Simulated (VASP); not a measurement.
# Al4NiPd3 (P4/mmm) in VASP: a series of runs

Runs on Al4NiPd3. Level: PBE. Tasks: single point.

All numbers are computed with VASP 6.6.1; they aren't measurements. Logs are shortened: lines on timing, memory, paths and dates and some standing lists are left out, and cuts for length are marked.

**1. The cell of the first run**

It takes space group P4/mmm (No. 123, tetragonal). Conventional cell: a = 4.234 Å, b = 4.234 Å, c = 6.058 Å, α = 90.00°, β = 90.00°, γ = 90.00°. Al (site symmetry 2mm) has 2 Ni at 2.57 Å and 6 Pd at 2.57 to 2.64 Å and 6 Al at 2.92 to 3.14 Å within 3.4 Å. Ni (site symmetry 4/mmm) has 8 Al at 2.57 Å and 6 Pd at 2.99 to 3.03 Å within 3.4 Å. Within 3.4 Å of Pd (site symmetry 4/mmm) lie 8 Al at 2.57 Å and 4 Ni at 2.99 Å and 2 Pd at 3.03 Å. Within 3.5 Å of Pd (site symmetry 4/mmm) lie 8 Al at 2.64 Å and 6 Pd at 2.99 to 3.03 Å. Within 3.5 Å of Pd (site symmetry 4/mmm) lie 8 Al at 2.64 Å and 4 Pd at 2.99 Å and 2 Ni at 3.03 Å.

**2. Single point, PBE (13.57 Å³/atom)**

INCAR

```
SYSTEM = Al4NiPd3
PREC = Accurate ; ENCUT = 520
EDIFF = 1E-6 ; ISMEAR = 0
SIGMA = 0.1 ; LREAL = .FALSE.
LASPH = .TRUE. ; NELM = 80
ALGO = Fast ; ISIF = 2
LWAVE = .FALSE. ; LCHARG = .FALSE.
GGA = PE ; NBANDS = 36
```

KPOINTS

```
regular mesh
0
G
  10 10 6
  0 0 0
```

POSCAR

```
Al4NiPd3
1.0
    4.2335366624      0.0000000000      0.0000000000
    0.0000000000      4.2335366624      0.0000000000
    0.0000000000      0.0000000000      6.0575965211
Al Ni Pd
4 1 3
Direct
    0.5000000000      0.0000000000      0.7590980000
    0.0000000000      0.5000000000      0.7590980000
    0.5000000000      0.0000000000      0.2409020000
    0.0000000000      0.5000000000      0.2409020000
    0.5000000000      0.5000000000      0.0000000000
    0.0000000000      0.0000000000      0.0000000000
    0.0000000000      0.0000000000      0.5000000000
    0.5000000000      0.5000000000      0.5000000000
```

Potentials or basis: VASP PAW PBE potentials, release 64 (Al, Ni, Pd).

Started as:

```bash
$ cat potpaw_PBE.64/Al/POTCAR potpaw_PBE.64/Ni/POTCAR potpaw_PBE.64/Pd/POTCAR > POTCAR
$ mpirun -np 1 vasp_std > vasp.out
```

OUTCAR:

```text
SYSTEM = Al4NiPd3
   PREC = Accurate
   ENCUT = 520
   EDIFF = 1E-6
   ISMEAR = 0
   LREAL = .FALSE.
   LASPH = .TRUE.
   NELM = 80
   ISIF = 2
   GGA = PE

 ion  position               nearest neighbor table
   1  0.500  0.000  0.759-   5 2.57   6 2.57   5 2.57   6 2.57   7 2.64   8 2.64   8 2.64   7 2.64
                             3 2.92   2 2.99   2 2.99   2 2.99   2 2.99   3 3.14
   2  0.000  0.500  0.759-   5 2.57   6 2.57   6 2.57   5 2.57   7 2.64   7 2.64   8 2.64   8 2.64
                             4 2.92   1 2.99   1 2.99   1 2.99   1 2.99   4 3.14
   3  0.500  0.000  0.241-   5 2.57   6 2.57   5 2.57   6 2.57   7 2.64   8 2.64   8 2.64   7 2.64
                             1 2.92   4 2.99   4 2.99   4 2.99   4 2.99   1 3.14
   4  0.000  0.500  0.241-   5 2.57   6 2.57   6 2.57   5 2.57   7 2.64   7 2.64   8 2.64   8 2.64
                             2 2.92   3 2.99   3 2.99   3 2.99   3 2.99   2 3.14
   5  0.500  0.500  0.000-   1 2.57   2 2.57   3 2.57   4 2.57   1 2.57   3 2.57   2 2.57   4 2.57
                             6 2.99   6 2.99   6 2.99   6 2.99   8 3.03   8 3.03
   6  0.000  0.000  0.000-   1 2.57   2 2.57   3 2.57   4 2.57   2 2.57   4 2.57   1 2.57   3 2.57
                             5 2.99   5 2.99   5 2.99   5 2.99   7 3.03   7 3.03
   7  0.000  0.000  0.500-   1 2.64   2 2.64   3 2.64   4 2.64   2 2.64   4 2.64   1 2.64   3 2.64
                             8 2.99   8 2.99   8 2.99   8 2.99   6 3.03   6 3.03
   8  0.500  0.500  0.500-   1 2.64   2 2.64   3 2.64   4 2.64   1 2.64   3 2.64   2 2.64   4 2.64
                             7 2.99   7 2.99   7 2.99   7 2.99   5 3.03   5 3.03

  LATTYP: Found a simple tetragonal cell.
 ALAT       =     4.2335366624
 C/A-ratio  =     1.4308595872

  Lattice vectors:

 A1 = (   4.2335366624,   0.0000000000,   0.0000000000)
 A2 = (   0.0000000000,   4.2335366624,   0.0000000000)
 A3 = (   0.0000000000,   0.0000000000,   6.0575965211)

Analysis of symmetry for initial positions (statically):
=====================================================================
 Subroutine PRICEL returns:
 Original cell was already a primitive cell.

 Routine SETGRP: Setting up the symmetry group for a
 simple tetragonal supercell.

 Subroutine GETGRP returns: Found 16 space group operations
 (whereof 16 operations were pure point group operations)
 out of a pool of 16 trial point group operations.

The static configuration has the point symmetry D_4h.

Analysis of symmetry for dynamics (positions and initial velocities):
=====================================================================
 Subroutine PRICEL returns:
 Original cell was already a primitive cell.

 Routine SETGRP: Setting up the symmetry group for a
 simple tetragonal supercell.

 Subroutine GETGRP returns: Found 16 space group operations
 (whereof 16 operations were pure point group operations)
 out of a pool of 16 trial point group operations.

The dynamic configuration has the point symmetry D_4h.

 Subroutine INISYM returns: Found 16 space group operations
 (whereof 16 operations are pure point group operations),
 and found     1 'primitive' translations

----------------------------------------------------------------------------------------

                                     Primitive cell

  volume of cell :     108.5693

  direct lattice vectors                    reciprocal lattice vectors
     4.233536662  0.000000000  0.000000000     0.236209127  0.000000000  0.000000000
     0.000000000  4.233536662  0.000000000     0.000000000  0.236209127  0.000000000
     0.000000000  0.000000000  6.057596521     0.000000000  0.000000000  0.165081975

  length of vectors
     4.233536662  4.233536662  6.057596521     0.236209127  0.236209127  0.165081975

  position of ions in fractional coordinates (direct lattice)
     0.500000000  0.000000000  0.759098000
     0.000000000  0.500000000  0.759098000
     0.500000000  0.000000000  0.240902000
     0.000000000  0.500000000  0.240902000
     0.500000000  0.500000000  0.000000000
     0.000000000  0.000000000  0.000000000
     0.000000000  0.000000000  0.500000000
     0.500000000  0.500000000  0.500000000

  ion indices of the primitive-cell ions
   primitive index   ion index
                 1           1
                 2           2
                 3           3
                 4           4
                 5           5
                 6           6
                 7           7
                 8           8

----------------------------------------------------------------------------------------

 KPOINTS: regular mesh

Automatic generation of k-mesh.
 Grid dimensions read from file:
 generate k-points for:   10   10    6

 Generating k-lattice:

  Cartesian coordinates                     Fractional coordinates (reciprocal lattice)
     0.023620913  0.000000000  0.000000000     0.100000000  0.000000000  0.000000000
     0.000000000  0.023620913  0.000000000     0.000000000  0.100000000  0.000000000
     0.000000000  0.000000000  0.027513663     0.000000000  0.000000000  0.166666667

  Length of vectors
     0.023620913  0.023620913  0.027513663

  Shift w.r.t. Gamma in fractional coordinates (k-lattice)
     0.000000000  0.000000000  0.000000000

 Subroutine IBZKPT returns following result:
 ===========================================

 Found     84 irreducible k-points:

 Following reciprocal coordinates:
            Coordinates               Weight
  0.000000  0.000000  0.000000      1.000000
  0.100000  0.000000  0.000000      4.000000
  0.200000  0.000000  0.000000      4.000000
  0.300000  0.000000  0.000000      4.000000
  0.400000  0.000000  0.000000      4.000000
  0.500000  0.000000  0.000000      2.000000
[... 16 lines left out ...]
  0.100000  0.000000  0.166667      8.000000
  0.200000  0.000000  0.166667      8.000000
 [... further k-points ...]
   k-points           NKPTS =     84   k-points in BZ     NKDIM =     84   number of bands    NBANDS=     36
   number of dos      NEDOS =    301   number of ions     NIONS =      8
   total plane-waves  NPLWV =  49152
   dimension x,y,z NGX =    32 NGY =   32 NGZ =   48
   dimension x,y,z NGXF=    64 NGYF=   64 NGZF=   96
   ions per type =               4   1   3
   NGX,Y,Z   is equivalent  to a cutoff of  12.57, 12.57, 13.17 a.u.
   NGXF,Y,Z  is equivalent  to a cutoff of  25.13, 25.13, 26.35 a.u.
 SYSTEM =  Al4NiPd3
   PREC   = accura    normal or accurate (medium, high low for compatibility)
   ISTART =      0    job   : 0-new  1-cont  2-samecut
   ICHARG =      2    charge: 1-file 2-atom 10-const
   ISPIN  =      1    spin polarized calculation?
   LNONCOLLINEAR =      F non collinear calculations
   LSORBIT =      F    spin-orbit coupling
   LASPH  =      T    aspherical Exc in radial PAW
   ENCUT  =  520.0 eV  38.22 Ry    6.18 a.u.   7.87  7.87 11.26*2*pi/ulx,y,z
   NELM   =     80;   NELMIN=  2; NELMDL= -5     # of ELM steps
   EDIFF  = 0.1E-05   stopping-criterion for ELM
   LREAL  =      F    real-space projection
   EDIFFG = 0.1E-04   stopping-criterion for IOM
   NSW    =      0    number of steps for IOM
   IBRION =     -1    ionic relax: 0-MD 1-quasi-New 2-CG
   NFREE  =      0    steps in history (QN), initial steepest desc. (CG)
   ISIF   =      2    stress and relaxation
   ISYM   =      2    0-nonsym 1-usesym 2-fastsym
   POTIM  = 0.5000    time-step for ionic-motion
   TEBEG  =    0.0;   TEEND  =   0.0 temperature during run
   PSTRESS=    0.0 pullay stress
   NELECT =      52.0000    total number of electrons
   NUPDOWN=      -1.0000    fix difference up-down
   EMIN   =  10.00;   EMAX   =-10.00  energy-range for DOS
   EFERMI =   0.00;   METHOD = LEGACY
   ISMEAR =     0;   SIGMA  =   0.10  broadening in eV -4-tet -1-fermi 0-gaus
   EFERMI_NEDOS =   21; number of points for ismear=-14 and -15
   IALGO  =     68    algorithm
   IMIX   =      4    mixing-type and parameters
     AMIX     =   0.40;   BMIX     =  1.00
     AMIX_MAG =   1.60;   BMIX_MAG =  1.00
  volume/ion in A,a.u.               =      13.57        91.58
  Fermi-wavevector in a.u.,A,eV,Ry     =   1.280876  2.420504 22.322293  1.640642
  Thomas-Fermi vector in A             =   2.413278
   LORBIT       =      0    0 simple, 1 ext, 2 COOP (PROOUT), +10 PAW based schemes
   GGA     = PE    functional components
   LHFCALC =     F    Hartree Fock is set to
   AEXX    =    0.0000 exact exchange contribution
   IVDW    =     0    specifies the selected vdW correction
   LEPSILON=     F    determine dielectric tensor
   LRPA    =     F    only Hartree local field effects (RPA)
 non-spin polarized calculation
 RMM-DIIS sequential band-by-band and
 Gauss-broadening in eV      SIGMA  =   0.10
  energy-cutoff  :      520.00
  volume of cell :      108.57
 maximum number of plane-waves:      2948
 NGX is ok and might be reduce to    32
   NGX = 15   NGY = 15   NGZ = 23

 number of electron      51.9999973 magnetization

 Free energy of the ion-electron system (eV)
  ---------------------------------------------------
  ext. energy  EPLUGINS =         0.00000000
  ---------------------------------------------------
  free energy    TOTEN  =       -42.39108958 eV

  energy without entropy =      -42.37565174  energy(sigma->0) =      -42.38337066

 E-fermi :  10.5657     XC(G=0): -12.0978

 val. band max:       10.5636208019   @ k =   0.3000   0.0000   0.0000
 cond. band min:      10.5722454357   @ k =   0.3000   0.3000   0.3333
 fundamental gap:      0.0086246338
 Fermi energy:        10.5657391265

 k-point     1 :       0.0000    0.0000    0.0000
  band No.  band energies     occupation
      1      -0.1970      2.00000
      2       3.5499      2.00000
      3       3.6710      2.00000
      4       3.7166      2.00000
      5       4.7500      2.00000
      6       4.7500      2.00000
[... 28 lines left out ...]
     35      15.4859      0.00000
     36      15.5677      0.00000
[... 866 lines left out ...]
      6       4.9646      2.00000
[... 28 lines left out ...]
     35      16.2247      0.00000
     36      16.7498      0.00000

 [... further k-points ...]

------------------------ aborting loop because EDIFF is reached ----------------------------------------

  FORCE on cell =-STRESS in cart. coord.  units (eV):
  Direction    XX          YY          ZZ          XY          YZ          ZX
  --------------------------------------------------------------------------------------
  -------------------------------------------------------------------------------------
  Total        3.4150279      3.4150279      3.4430333      0.0000000      0.0000000      0.0000000
  in kB       50.3962057     50.3962057     50.8094879      0.0000000      0.0000000      0.0000000
  external PRESSURE =      50.5339664 kB  Pullay stress =       0.0000000 kB

 VOLUME and BASIS-vectors are now :
 -----------------------------------------------------------------------------
  energy-cutoff  :      520.00
  volume of cell :      108.57
      direct lattice vectors                 reciprocal lattice vectors
     4.233536662  0.000000000  0.000000000     0.236209127  0.000000000  0.000000000
     0.000000000  4.233536662  0.000000000     0.000000000  0.236209127  0.000000000
     0.000000000  0.000000000  6.057596521     0.000000000  0.000000000  0.165081975

 POSITION                                       TOTAL-FORCE (eV/Angst)
 -----------------------------------------------------------------------------------
      2.11677      0.00000      4.59831         0.000000      0.000000      0.003831
      0.00000      2.11677      4.59831        -0.000000     -0.000000      0.003831
      2.11677      0.00000      1.45929        -0.000000     -0.000000     -0.003831
      0.00000      2.11677      1.45929        -0.000000      0.000000     -0.003831
      2.11677      2.11677      0.00000        -0.000000     -0.000000      0.000000
      0.00000      0.00000      0.00000        -0.000000     -0.000000      0.000000
      0.00000      0.00000      3.02880        -0.000000     -0.000000      0.000000
      2.11677      2.11677      3.02880        -0.000000     -0.000000      0.000000
 -----------------------------------------------------------------------------------
    total drift:                                0.000000     -0.000000     -0.000000

  FREE ENERGIE OF THE ION-ELECTRON SYSTEM (eV)
  ---------------------------------------------------
  free  energy   TOTEN  =       -42.3910895805 eV

  energy  without entropy=      -42.3756517423  energy(sigma->0) =      -42.38337066
```

It took 3.5 min on 1 thread of AMD EPYC 9R45 (Zen 5), shared host; peak memory 0.39 GiB.

Results:

| Quantity | Value |
| --- | --- |
| Free energy | -42.3911 eV |
| Pressure | 5.1 GPa |
| Largest force | 0.004 eV/Å |
| Band gap on the k mesh | zero (bands 26 and 27 overlap by 3.19 eV) |

Forces in eV/Å, atoms in the order of the input:
```
Al   0.000  0.000  0.004
Al   0.000  0.000  0.004
Al   0.000  0.000 -0.004
Al   0.000  0.000 -0.004
Ni   0.000  0.000  0.000
Pd   0.000  0.000  0.000
Pd   0.000  0.000  0.000
Pd   0.000  0.000  0.000
```

Caveat: the cell stands under pressure. Spin polarisation is off, so any magnetic state and its effect on volume and gap are missing.

(Continued in part 2 of 2.)

The gap in the log of VASP goes by the Fermi energy; the results here count the filled bands.